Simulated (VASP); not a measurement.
# Si4W2F in VASP: single point with PBE

Aim: the single point of Si4W2F with PBE.

All numbers are computed with VASP 6.6.1; they aren't measurements. Logs are shortened: lines on timing, memory, paths and dates and some standing lists are left out, and cuts for length are marked.

### 1 The cell of the first run

The cell holds a slab with vacuum, 7 atoms: a = 3.229 Å, b = 3.229 Å, c = 23.437 Å, α = 90.00°, β = 90.00°, γ = 90.00°.

### 2 Single point, PBE, collinear spin

Input file INCAR:

```
  PREC = Accurate
  ENCUT = 520
  EDIFF = 1E-6
  ISMEAR = 0
  SIGMA = 0.1
  LREAL = False
  LASPH = True
  NELM = 200
  ALGO = Normal
  ISIF = 2
  LWAVE = False
  LCHARG = False
  ISPIN = 2
  MAGMOM = 0 0 0 0 0 0 1
  LORBIT = 11
  LMAXMIX = 4
  LDIPOL = True
  IDIPOL = 3
  DIPOL = 0.5 0.5 0.337
  GGA = PE
  NBANDS = 38
  GGA_COMPAT = False
  NELMDL = -8
```

Input file KPOINTS:

```
regular mesh
0
Gamma
  8 8 1
```

Input file POSCAR:

```
Si4W2F
1.0
    3.2292919633      0.0000000000      0.0000000000
    0.0000000000      3.2292919633      0.0000000000
    0.0000000000      0.0000000000     23.4372962574
Si W F
4 2 1
Direct
    0.0000000000      0.0000000000      0.1706681503
    0.0000000000      0.0000000000      0.2817265674
    0.5000000000      0.5000000000      0.3360338627
    0.5000000000      0.5000000000      0.4453285116
    0.5000000000      0.5000000000      0.2261973588
    0.0000000000      0.0000000000      0.3910963498
    0.6250000000      0.6250000000      0.5084757272
```

Potentials or basis: VASP PAW PBE potentials, release 64 (Si, W_sv, F).

On the command line:

```console
$ cat potpaw_PBE.64/Si/POTCAR potpaw_PBE.64/W_sv/POTCAR potpaw_PBE.64/F/POTCAR > POTCAR
$ mpirun -np 1 vasp_std > vasp.out
```

OUTCAR:

```text
PREC = Accurate
   ENCUT = 520
   EDIFF = 1E-6
   ISMEAR = 0
   LREAL = False
   LASPH = True
   NELM = 200
   ISIF = 2
   ISPIN = 2
   LORBIT = 11
   GGA = PE
   NELMDL = -8

 ion  position               nearest neighbor table
   1  0.000  0.000  0.171-   2 2.60   5 2.63   5 2.63   5 2.63   5 2.63
   2  0.000  0.000  0.282-   6 2.56   1 2.60   3 2.61   3 2.61   3 2.61   3 2.61   5 2.63   5 2.63
                             5 2.63   5 2.63
   3  0.500  0.500  0.336-   4 2.56   5 2.57   2 2.61   2 2.61   2 2.61   2 2.61   6 2.62   6 2.62
                             6 2.62   6 2.62
   4  0.500  0.500  0.445-   7 1.59   3 2.56   6 2.61   6 2.61   6 2.61   6 2.61
   5  0.500  0.500  0.226-   3 2.57   1 2.63   1 2.63   1 2.63   1 2.63   2 2.63   2 2.63   2 2.63
                             2 2.63
   6  0.000  0.000  0.391-   2 2.56   4 2.61   4 2.61   4 2.61   4 2.61   3 2.62   3 2.62   3 2.62
                             3 2.62
   7  0.625  0.625  0.508-   4 1.59

  LATTYP: Found a simple tetragonal cell.
 ALAT       =     3.2292919633
 C/A-ratio  =     7.2577198110

  Lattice vectors:

 A1 = (   3.2292919633,   0.0000000000,   0.0000000000)
 A2 = (   0.0000000000,   3.2292919633,   0.0000000000)
 A3 = (   0.0000000000,   0.0000000000,  23.4372962574)

Analysis of symmetry for initial positions (statically):
=====================================================================
 Subroutine PRICEL returns:
 Original cell was already a primitive cell.

 Routine SETGRP: Setting up the symmetry group for a
 simple tetragonal supercell.

 Subroutine GETGRP returns: Found  2 space group operations
 (whereof  2 operations were pure point group operations)
 out of a pool of 16 trial point group operations.

The static configuration has the point symmetry C_1h.

Analysis of symmetry for dynamics (positions and initial velocities):
=====================================================================
 Subroutine PRICEL returns:
 Original cell was already a primitive cell.

 Routine SETGRP: Setting up the symmetry group for a
 simple tetragonal supercell.

 Subroutine GETGRP returns: Found  2 space group operations
 (whereof  2 operations were pure point group operations)
 out of a pool of 16 trial point group operations.

The dynamic configuration has the point symmetry C_1h.

Analysis of structural, dynamic, and magnetic symmetry:
=====================================================================
 Subroutine PRICEL returns:
 Original cell was already a primitive cell.

 Routine SETGRP: Setting up the symmetry group for a
 simple tetragonal supercell.

 Subroutine GETGRP returns: Found  2 space group operations
 (whereof  2 operations were pure point group operations)
 out of a pool of 16 trial point group operations.

The overall configuration has the point symmetry C_1h.

 Subroutine INISYM returns: Found  2 space group operations
 (whereof  2 operations are pure point group operations),
 and found     1 'primitive' translations

----------------------------------------------------------------------------------------

                                     Primitive cell

  volume of cell :     244.4118

  direct lattice vectors                    reciprocal lattice vectors
     3.229291963  0.000000000  0.000000000     0.309665404  0.000000000  0.000000000
     0.000000000  3.229291963  0.000000000     0.000000000  0.309665404  0.000000000
     0.000000000  0.000000000 23.437296257     0.000000000  0.000000000  0.042667038

  length of vectors
     3.229291963  3.229291963 23.437296257     0.309665404  0.309665404  0.042667038

  position of ions in fractional coordinates (direct lattice)
     0.000000000  0.000000000  0.170668150
     0.000000000  0.000000000  0.281726567
     0.500000000  0.500000000  0.336033863
     0.500000000  0.500000000  0.445328512
     0.500000000  0.500000000  0.226197359
     0.000000000  0.000000000  0.391096350
     0.625000000  0.625000000  0.508475727

  ion indices of the primitive-cell ions
   primitive index   ion index
                 1           1
                 2           2
                 3           3
                 4           4
                 5           5
                 6           6
                 7           7

----------------------------------------------------------------------------------------

 KPOINTS: regular mesh

Automatic generation of k-mesh.
 Grid dimensions read from file:
 generate k-points for:    8    8    1

 Generating k-lattice:

  Cartesian coordinates                     Fractional coordinates (reciprocal lattice)
     0.038708175  0.000000000  0.000000000     0.125000000  0.000000000  0.000000000
     0.000000000  0.038708175  0.000000000     0.000000000  0.125000000  0.000000000
     0.000000000  0.000000000  0.042667038     0.000000000  0.000000000  1.000000000

  Length of vectors
     0.038708175  0.038708175  0.042667038

  Shift w.r.t. Gamma in fractional coordinates (k-lattice)
     0.000000000  0.000000000  0.000000000

 Subroutine IBZKPT returns following result:
 ===========================================

 Found     21 irreducible k-points:

 Following reciprocal coordinates:
            Coordinates               Weight
  0.000000  0.000000  0.000000      1.000000
  0.125000  0.000000  0.000000      4.000000
  0.250000  0.000000  0.000000      4.000000
  0.375000  0.000000  0.000000      4.000000
  0.500000  0.000000  0.000000      2.000000
  0.125000  0.125000  0.000000      2.000000
[... 13 lines left out ...]
  0.500000  0.375000  0.000000      4.000000
  0.500000  0.500000  0.000000      1.000000
   k-points           NKPTS =     21   k-points in BZ     NKDIM =     21   number of bands    NBANDS=     38
   number of dos      NEDOS =    301   number of ions     NIONS =      7
   total plane-waves  NPLWV = 103680
   dimension x,y,z NGX =    24 NGY =   24 NGZ =  180
   dimension x,y,z NGXF=    48 NGYF=   48 NGZF=  360
   ions per type =               4   2   1
   NGX,Y,Z   is equivalent  to a cutoff of  12.36, 12.36, 12.77 a.u.
   NGXF,Y,Z  is equivalent  to a cutoff of  24.71, 24.71, 25.54 a.u.
 SYSTEM =  unknown system
   PREC   = accura    normal or accurate (medium, high low for compatibility)
   ISTART =      0    job   : 0-new  1-cont  2-samecut
   ICHARG =      2    charge: 1-file 2-atom 10-const
   ISPIN  =      2    spin polarized calculation?
   LNONCOLLINEAR =      F non collinear calculations
   LSORBIT =      F    spin-orbit coupling
   LASPH  =      T    aspherical Exc in radial PAW
   ENCUT  =  520.0 eV  38.22 Ry    6.18 a.u.   6.00  6.00 43.58*2*pi/ulx,y,z
   NELM   =    200;   NELMIN=  2; NELMDL= -8     # of ELM steps
   EDIFF  = 0.1E-05   stopping-criterion for ELM
   LREAL  =      F    real-space projection
   EDIFFG = 0.1E-04   stopping-criterion for IOM
   NSW    =      0    number of steps for IOM
   IBRION =     -1    ionic relax: 0-MD 1-quasi-New 2-CG
   NFREE  =      0    steps in history (QN), initial steepest desc. (CG)
   ISIF   =      2    stress and relaxation
   ISYM   =      2    0-nonsym 1-usesym 2-fastsym
   POTIM  = 0.5000    time-step for ionic-motion
   TEBEG  =    0.0;   TEEND  =   0.0 temperature during run
   PSTRESS=    0.0 pullay stress
   NELECT =      51.0000    total number of electrons
   NUPDOWN=      -1.0000    fix difference up-down
   EMIN   =  10.00;   EMAX   =-10.00  energy-range for DOS
   EFERMI =   0.00;   METHOD = LEGACY
   ISMEAR =     0;   SIGMA  =   0.10  broadening in eV -4-tet -1-fermi 0-gaus
   EFERMI_NEDOS =   21; number of points for ismear=-14 and -15
   IALGO  =     38    algorithm
   IMIX   =      4    mixing-type and parameters
     AMIX     =   0.40;   BMIX     =  1.00
     AMIX_MAG =   1.60;   BMIX_MAG =  1.00
  volume/ion in A,a.u.               =      34.92       235.62
  Fermi-wavevector in a.u.,A,eV,Ry     =   0.971011  1.834945 12.828423  0.942862
  Thomas-Fermi vector in A             =   2.101193
   LORBIT       =     11    0 simple, 1 ext, 2 COOP (PROOUT), +10 PAW based schemes
   GGA     = PE    functional components
   LHFCALC =     F    Hartree Fock is set to
   AEXX    =    0.0000 exact exchange contribution
   IVDW    =     0    specifies the selected vdW correction
   LEPSILON=     F    determine dielectric tensor
   LRPA    =     F    only Hartree local field effects (RPA)
 spin polarized calculation
 Gauss-broadening in eV      SIGMA  =   0.10
  energy-cutoff  :      520.00
  volume of cell :      244.41
 maximum number of plane-waves:      6636
   NGX = 13   NGY = 13   NGZ = 87

 dipolmoment           0.000000      0.000000     -0.454596 electrons x Angstroem

 number of electron      50.9999990 magnetization       0.0000309

 dipolmoment           0.000000      0.000000      0.096097 electrons x Angstroem

 Free energy of the ion-electron system (eV)
  ---------------------------------------------------
  ext. energy  EPLUGINS =         0.00000000
  ---------------------------------------------------
  free energy    TOTEN  =       -52.29296213 eV

  energy without entropy =      -52.26782051  energy(sigma->0) =      -52.28039132

 E-fermi :   0.7249     XC(G=0):  -5.3311

 val. band max:        0.7133412801   @ k =   0.3750   0.2500   0.0000
 cond. band min:       0.7313717362   @ k =   0.3750   0.0000   0.0000
 fundamental gap:      0.0180304561
 Fermi energy:         0.7249192295

 spin component 1

 k-point     1 :       0.0000    0.0000    0.0000
  band No.  band energies     occupation
      1     -73.0745      1.00000
      2     -73.0307      1.00000
      3     -37.3254      1.00000
      4     -37.3072      1.00000
      5     -37.3011      1.00000
      6     -37.2904      1.00000
[... 29 lines left out ...]
     36       5.8741      0.00000
     37       6.6346      0.00000
[... 768 lines left out ...]
      6     -37.4117      1.00000
[... 29 lines left out ...]
     36       5.8606      0.00000
     37       5.8618      0.00000
 Fermi energy:         0.7249192295

 spin component 2

 k-point     1 :       0.0000    0.0000    0.0000
  band No.  band energies     occupation
      1     -73.0745      1.00000
      2     -73.0307      1.00000
      3     -37.3254      1.00000
      4     -37.3072      1.00000
      5     -37.3011      1.00000
      6     -37.2904      1.00000
[... 29 lines left out ...]
     36       5.8927      0.00000
     37       6.7161      0.00000
[... 768 lines left out ...]
      6     -37.4117      1.00000
[... 29 lines left out ...]
     36       5.8606      0.00000
     37       5.8618      0.00000
 [bands above 37 left out]

------------------------ aborting loop because EDIFF is reached ----------------------------------------

 vacuum level on the upper side and lower side of the slab       (xc-potential included)         0.757        -0.850

  FORCE on cell =-STRESS in cart. coord.  units (eV):
  Direction    XX          YY          ZZ          XY          YZ          ZX
  --------------------------------------------------------------------------------------
  -------------------------------------------------------------------------------------
  Total       -1.5887158     -1.5887158      2.6714143     -0.0919639     -0.6456878     -0.6456875
  in kB      -10.4144101    -10.4144101     17.5117560     -0.6028449     -4.2326368     -4.2326352
  external PRESSURE =      -1.1056881 kB  Pullay stress =       0.0000000 kB

 VOLUME and BASIS-vectors are now :
 -----------------------------------------------------------------------------
  energy-cutoff  :      520.00
  volume of cell :      244.41
      direct lattice vectors                 reciprocal lattice vectors
     3.229291963  0.000000000  0.000000000     0.309665404  0.000000000  0.000000000
     0.000000000  3.229291963  0.000000000     0.000000000  0.309665404  0.000000000
     0.000000000  0.000000000 23.437296257     0.000000000  0.000000000  0.042667038

 POSITION                                       TOTAL-FORCE (eV/Angst)
 -----------------------------------------------------------------------------------
      0.00000      0.00000      4.00000         0.000747      0.000747      0.439256
      0.00000      0.00000      6.60291         0.007076      0.007076     -0.538991
      1.61465      1.61465      7.87573         0.003157      0.003157     -0.267923
      1.61465      1.61465     10.43730        -0.148075     -0.148075     -1.096745
      1.61465      1.61465      5.30145        -0.006027     -0.006027     -0.038479
      0.00000      0.00000      9.16624         0.308237      0.308237     -0.143468
      2.01831      2.01831     11.91730        -0.165115     -0.165115      1.646350
 -----------------------------------------------------------------------------------
    total drift:                                0.000065      0.000065     -0.000171

  FREE ENERGIE OF THE ION-ELECTRON SYSTEM (eV)
  ---------------------------------------------------
  free  energy   TOTEN  =       -52.2929621253 eV

  energy  without entropy=      -52.2678205104  energy(sigma->0) =      -52.28039132

 vacuum level on the upper side and lower side of the slab         6.743         5.089

 total charge

# of ion       s       p       d       tot
------------------------------------------
    1        0.833   0.777   0.000   1.610
    2        0.730   0.887   0.000   1.617
    3        0.737   0.896   0.000   1.633
    4        0.725   0.881   0.000   1.606
    5        2.311   6.260   3.555  12.125
    6        2.318   6.275   3.570  12.163
    7        1.752   4.384   0.000   6.136
--------------------------------------------------
tot          9.406  20.360   7.125  36.891

 magnetization (x)

# of ion       s       p       d       tot
------------------------------------------
    1       -0.000   0.000   0.000   0.000
    2        0.000  -0.000   0.000   0.000
    3        0.000   0.000   0.000   0.000
    4        0.000   0.000   0.000   0.000
    5        0.000   0.000   0.000   0.000
    6        0.000   0.000   0.000   0.000
    7       -0.000  -0.000   0.000  -0.000
--------------------------------------------------
tot          0.000  -0.000   0.000   0.000
```

Run time: 27 min. Hardware: 1 thread of Intel Xeon 8259CL, shared host; peak memory 0.59 GiB.

What came out:

```
Free energy                                           : -52.2930 eV
Largest force                                         : 1.663 eV/Å
Net moment                                            : 0.00 μB per cell
Valence electrons inside the program's atomic spheres : Si 1.61, 1.62, 1.63 (each value once); W 12.12, 12.16; F 6.14
```

Forces in eV/Å, atoms in the order of the input:
```
Si   0.001  0.001  0.439
Si   0.007  0.007 -0.539
Si   0.003  0.003 -0.268
Si  -0.148 -0.148 -1.097
W   -0.006 -0.006 -0.038
W    0.308  0.308 -0.143
F   -0.165 -0.165  1.646
```

Caveat: spin-orbit coupling is left out, which moves the levels of the heavy elements.
